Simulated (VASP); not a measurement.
# BaZnPF (P4/nmm) in VASP: electric field gradients with PBE

Aim: the electric field gradients of BaZnPF with PBE.

Everything below comes from runs of VASP 6.6.1. Logs are shortened: lines on timing, memory, paths and dates and some standing lists are left out, and cuts for length are marked.

### Step 1. The cell of the first run

The structure is tetragonal, space group P4/nmm (No. 129). Conventional cell: a = 4.156 Å, b = 4.156 Å, c = 9.457 Å, α = 90.00°, β = 90.00°, γ = 90.00°. Ba (site symmetry 4mm) has 4 F at 2.62 Å and 4 P at 3.41 Å within 3.5 Å. Within 3.3 Å of Zn (site symmetry -4m2) lie 4 P at 2.51 Å and 4 Zn at 2.94 Å. P (site symmetry 4mm) has 4 Zn at 2.51 Å and 4 Ba at 3.41 Å within 3.5 Å. Within 3.5 Å of F (site symmetry -4m2) lie 4 Ba at 2.62 Å and 4 F at 2.94 Å.

### Step 2. Electric field gradients, PBE

File INCAR:

```
PREC = Accurate
ENCUT = 520
EDIFF = 1E-8
ISMEAR = -1
SIGMA = 0.05
LREAL = False
LASPH = True
NELM = 100
ALGO = Normal
ISIF = 2
LWAVE = False
LCHARG = False
GGA = PE
LEFG = True
NBANDS = 44
```

File KPOINTS:

```
regular mesh
0
Gamma
  8 8 4
```

File POSCAR:

```
BaZnPF
1.0
    4.1563400000      0.0000000000      0.0000000000
    0.0000000000      4.1563400000      0.0000000000
    0.0000000000      0.0000000000      9.4574300000
Ba Zn P F
2 2 2 2
Direct
    0.5000000000      0.0000000000      0.3317700000
    0.0000000000      0.5000000000      0.6682300000
    0.5000000000      0.5000000000      0.0000000000
    0.0000000000      0.0000000000      0.0000000000
    0.0000000000      0.5000000000      0.1491000000
    0.5000000000      0.0000000000      0.8509000000
    0.5000000000      0.5000000000      0.5000000000
    0.0000000000      0.0000000000      0.5000000000
```

Potentials or basis: VASP PAW PBE potentials, release 64 (Ba_sv, Zn, P, F).

Command:

```console
> cat potpaw_PBE.64/Ba_sv/POTCAR potpaw_PBE.64/Zn/POTCAR potpaw_PBE.64/P/POTCAR potpaw_PBE.64/F/POTCAR > POTCAR
> mpirun -np 1 vasp_std > vasp.out
```

OUTCAR:

```text
PREC = Accurate
   ENCUT = 520
   EDIFF = 1E-8
   ISMEAR = -1
   LREAL = False
   LASPH = True
   NELM = 100
   ISIF = 2
   GGA = PE

 ion  position               nearest neighbor table
   1  0.500  0.000  0.332-   7 2.62   8 2.62   7 2.62   8 2.62   5 3.41   5 3.41   5 3.41   5 3.41
                             4 3.76   3 3.76   4 3.76   3 3.76   2 4.33   2 4.33   2 4.33   2 4.33
   2  0.000  0.500  0.668-   7 2.62   8 2.62   8 2.62   7 2.62   6 3.41   6 3.41   6 3.41   6 3.41
                             3 3.76   4 3.76   4 3.76   3 3.76   1 4.33   1 4.33   1 4.33   1 4.33
   3  0.500  0.500  0.000-   5 2.51   6 2.51   6 2.51   5 2.51   4 2.94   4 2.94   4 2.94   4 2.94
                             2 3.76   1 3.76   2 3.76   1 3.76
   4  0.000  0.000  0.000-   5 2.51   6 2.51   5 2.51   6 2.51   3 2.94   3 2.94   3 2.94   3 2.94
                             1 3.76   2 3.76   2 3.76   1 3.76
   5  0.000  0.500  0.149-   3 2.51   4 2.51   4 2.51   3 2.51   1 3.41   1 3.41   1 3.41   1 3.41

   6  0.500  0.000  0.851-   3 2.51   4 2.51   3 2.51   4 2.51   2 3.41   2 3.41   2 3.41   2 3.41

   7  0.500  0.500  0.500-   1 2.62   2 2.62   1 2.62   2 2.62
   8  0.000  0.000  0.500-   1 2.62   2 2.62   2 2.62   1 2.62

  LATTYP: Found a simple tetragonal cell.
 ALAT       =     4.1563400000
 C/A-ratio  =     2.2754226074

  Lattice vectors:

 A1 = (   4.1563400000,   0.0000000000,   0.0000000000)
 A2 = (   0.0000000000,   4.1563400000,   0.0000000000)
 A3 = (   0.0000000000,   0.0000000000,   9.4574300000)

Analysis of symmetry for initial positions (statically):
=====================================================================
 Subroutine PRICEL returns:
 Original cell was already a primitive cell.

 Routine SETGRP: Setting up the symmetry group for a
 simple tetragonal supercell.

 Subroutine GETGRP returns: Found 16 space group operations
 (whereof  8 operations were pure point group operations)
 out of a pool of 16 trial point group operations.

The static configuration has the point symmetry D_2d.
 The point group associated with its full space group is D_4h.

Analysis of symmetry for dynamics (positions and initial velocities):
=====================================================================
 Subroutine PRICEL returns:
 Original cell was already a primitive cell.

 Routine SETGRP: Setting up the symmetry group for a
 simple tetragonal supercell.

 Subroutine GETGRP returns: Found 16 space group operations
 (whereof  8 operations were pure point group operations)
 out of a pool of 16 trial point group operations.

The dynamic configuration has the point symmetry D_2d.
 The point group associated with its full space group is D_4h.

 Subroutine INISYM returns: Found 16 space group operations
 (whereof  8 operations are pure point group operations),
 and found     1 'primitive' translations

----------------------------------------------------------------------------------------

                                     Primitive cell

  volume of cell :     163.3786

  direct lattice vectors                    reciprocal lattice vectors
     4.156340000  0.000000000  0.000000000     0.240596294  0.000000000  0.000000000
     0.000000000  4.156340000  0.000000000     0.000000000  0.240596294  0.000000000
     0.000000000  0.000000000  9.457430000     0.000000000  0.000000000  0.105736971

  length of vectors
     4.156340000  4.156340000  9.457430000     0.240596294  0.240596294  0.105736971

  position of ions in fractional coordinates (direct lattice)
     0.500000000  0.000000000  0.331770000
     0.000000000  0.500000000  0.668230000
     0.500000000  0.500000000  0.000000000
     0.000000000  0.000000000  0.000000000
     0.000000000  0.500000000  0.149100000
     0.500000000  0.000000000  0.850900000
     0.500000000  0.500000000  0.500000000
     0.000000000  0.000000000  0.500000000

  ion indices of the primitive-cell ions
   primitive index   ion index
[... 86 lines left out ...]
   ISIF   =      2    stress and relaxation
   ISYM   =      2    0-nonsym 1-usesym 2-fastsym
   POTIM  = 0.5000    time-step for ionic-motion
   TEBEG  =    0.0;   TEEND  =   0.0 temperature during run
   PSTRESS=    0.0 pullay stress
   NELECT =      68.0000    total number of electrons
   NUPDOWN=      -1.0000    fix difference up-down
   EMIN   =  10.00;   EMAX   =-10.00  energy-range for DOS
   EFERMI =   0.00;   METHOD = LEGACY
   ISMEAR =    -1;   SIGMA  =   0.05  broadening in eV -4-tet -1-fermi 0-gaus
   EFERMI_NEDOS =   21; number of points for ismear=-14 and -15
   IALGO  =     38    algorithm
   IMIX   =      4    mixing-type and parameters
     AMIX     =   0.40;   BMIX     =  1.00
     AMIX_MAG =   1.60;   BMIX_MAG =  1.00
  volume/ion in A,a.u.               =      20.42       137.82
  Fermi-wavevector in a.u.,A,eV,Ry     =   1.222304  2.309820 20.327486  1.494028
  Thomas-Fermi vector in A             =   2.357456
   LORBIT       =      0    0 simple, 1 ext, 2 COOP (PROOUT), +10 PAW based schemes
   GGA     = PE    functional components
   LHFCALC =     F    Hartree Fock is set to
   AEXX    =    0.0000 exact exchange contribution
   IVDW    =     0    specifies the selected vdW correction
   LEPSILON=     F    determine dielectric tensor
   LRPA    =     F    only Hartree local field effects (RPA)
 non-spin polarized calculation
  energy-cutoff  :      520.00
  volume of cell :      163.38
 maximum number of plane-waves:      4430
 NGX is ok and might be reduce to    32

 number of electron      67.9999990 magnetization

 Free energy of the ion-electron system (eV)
  ---------------------------------------------------
  ext. energy  EPLUGINS =         0.00000000
  ---------------------------------------------------
  free energy    TOTEN  =       -35.38695956 eV

  energy without entropy =      -35.38671192  energy(sigma->0) =      -35.38683574

 E-fermi :   3.5287     XC(G=0):  -9.7265

 val. band max:        3.2535629833   @ k =   0.0000   0.0000   0.0000
 cond. band min:       3.7030334697   @ k =   0.0000   0.0000   0.0000
 fundamental gap:      0.4494704865
 Fermi energy:         3.5287467521

 k-point     1 :       0.0000    0.0000    0.0000
  band No.  band energies     occupation
      1     -24.1632      2.00000
      2     -23.9562      2.00000
      3     -20.2802      2.00000
      4     -20.1562      2.00000
      5      -9.2979      2.00000
      6      -9.2689      2.00000
[... 1117 lines left out ...]
     43       8.9977      0.00000
     44       8.9977      0.00000

 [... further k-points ...]

------------------------ aborting loop because EDIFF is reached ----------------------------------------

  FORCE on cell =-STRESS in cart. coord.  units (eV):
  Direction    XX          YY          ZZ          XY          YZ          ZX
  --------------------------------------------------------------------------------------
  -------------------------------------------------------------------------------------
  Total        1.7256493      1.7256493      1.9381831      0.0000000      0.0000000      0.0000000
  in kB       16.9226296     16.9226296     19.0068483      0.0000000      0.0000000      0.0000000
  external PRESSURE =      17.6173692 kB  Pullay stress =       0.0000000 kB

 VOLUME and BASIS-vectors are now :
 -----------------------------------------------------------------------------
  energy-cutoff  :      520.00
  volume of cell :      163.38
      direct lattice vectors                 reciprocal lattice vectors
     4.156340000  0.000000000  0.000000000     0.240596294  0.000000000  0.000000000
     0.000000000  4.156340000  0.000000000     0.000000000  0.240596294  0.000000000
     0.000000000  0.000000000  9.457430000     0.000000000  0.000000000  0.105736971

 POSITION                                       TOTAL-FORCE (eV/Angst)
 -----------------------------------------------------------------------------------
      2.07817      0.00000      3.13769         0.000000     -0.000000     -0.288193
      0.00000      2.07817      6.31974        -0.000000      0.000000      0.288193
      2.07817      2.07817      0.00000         0.000000      0.000000     -0.000000
      0.00000      0.00000      0.00000         0.000000     -0.000000     -0.000000
      0.00000      2.07817      1.41010         0.000000      0.000000      0.012313
      2.07817      0.00000      8.04733         0.000000     -0.000000     -0.012313
      2.07817      2.07817      4.72872         0.000000     -0.000000     -0.000000
      0.00000      0.00000      4.72872         0.000000      0.000000     -0.000000
 -----------------------------------------------------------------------------------
    total drift:                                0.000000     -0.000000     -0.000000

  FREE ENERGIE OF THE ION-ELECTRON SYSTEM (eV)
  ---------------------------------------------------
  free  energy   TOTEN  =       -35.3869595599 eV

  energy  without entropy=      -35.3867119202  energy(sigma->0) =      -35.38683574

 Electric field gradients (V/A^2)
---------------------------------------------------------------------
 ion       V_xx      V_yy      V_zz      V_xy      V_xz      V_yz
---------------------------------------------------------------------
   1       4.641     4.641    -9.283     0.000     0.000    -0.000
   2       4.641     4.641    -9.283     0.000    -0.000    -0.000
   3       0.104     0.104    -0.207     0.000     0.000    -0.000
   4       0.104     0.104    -0.207     0.000     0.000    -0.000
   5       7.157     7.157   -14.314     0.000    -0.000     0.000
   6       7.157     7.157   -14.314     0.000    -0.000    -0.000
   7      -6.335    -6.335    12.670     0.000     0.000    -0.000
   8      -6.335    -6.335    12.670     0.000    -0.000    -0.000
---------------------------------------------------------------------

 Electric field gradients after diagonalization (V/A^2)
 (convention: |V_zz| > |V_xx| > |V_yy|)
----------------------------------------------------------------------
 ion       V_xx      V_yy      V_zz     asymmetry (V_yy - V_xx)/ V_zz
----------------------------------------------------------------------
   1       4.641     4.641    -9.283       0.000
   2       4.641     4.641    -9.283       0.000
   3       0.104     0.104    -0.207       0.000
   4       0.104     0.104    -0.207       0.000
   5       7.157     7.157   -14.314       0.000
   6       7.157     7.157   -14.314       0.000
   7      -6.335    -6.335    12.670       0.000
   8      -6.335    -6.335    12.670       0.000
----------------------------------------------------------------------

           NMR quadrupolar parameters

 Cq : quadrupolar parameter    Cq=e*Q*V_zz/h
 eta: asymmetry parameters     (V_yy - V_xx)/ V_zz
 Q  : nuclear electric quadrupole moment in mb (millibarn)
----------------------------------------------------------------------
 ion       Cq(MHz)       eta       Q (mb)
----------------------------------------------------------------------
   1      -0.022       0.000       1.000
   2      -0.022       0.000       1.000
   3      -0.001       0.000       1.000
   4      -0.001       0.000       1.000
   5      -0.035       0.000       1.000
   6      -0.035       0.000       1.000
   7       0.031       0.000       1.000
   8       0.031       0.000       1.000
----------------------------------------------------------------------
```

Run time: 6.6 min. Hardware: 1 thread of Intel Xeon 8481C, shared host; peak memory 0.46 GiB.

What came out:

```yaml
Free_energy: -35.3870 eV
Pressure: 1.8 GPa
Largest_force: 0.288 eV/Å
Band_gap_on_the_k_mesh: 0.45 eV
Largest_electric_field_gradient_by_atom: Ba -9.3; Zn -0.2; P -14.3; F +12.7 V/Å²
```

Forces in eV/Å, atoms in the order of the input:
```
Ba   0.000  0.000 -0.288
Ba   0.000  0.000  0.288
Zn   0.000  0.000  0.000
Zn   0.000  0.000  0.000
P    0.000  0.000  0.012
P    0.000  0.000 -0.012
F    0.000  0.000  0.000
F    0.000  0.000  0.000
```

Stress tensor (GPa, compression positive):
```
1.69 0.00 0.00
0.00 1.69 0.00
0.00 0.00 1.90
```

Electric field gradients, principal values (V/Å²):
| atom | least | middle | greatest (by size) |
| --- | --- | --- | --- |
| 1 Ba | 4.641 | 4.641 | -9.283 |
| 2 Ba | 4.641 | 4.641 | -9.283 |
| 3 Zn | 0.104 | 0.104 | -0.207 |
| 4 Zn | 0.104 | 0.104 | -0.207 |
| 5 P | 7.157 | 7.157 | -14.314 |
| 6 P | 7.157 | 7.157 | -14.314 |
| 7 F | -6.335 | -6.335 | 12.670 |
| 8 F | -6.335 | -6.335 | 12.670 |

Caveat: semilocal functionals underestimate gaps, and a narrow one can read as zero; without QUAD_EFG the Cq values of the log hold for a quadrupole moment of 1 mb, not for the nuclei; spin-orbit coupling is left out, which moves the levels of the heavy elements. A k mesh can miss the band edges.
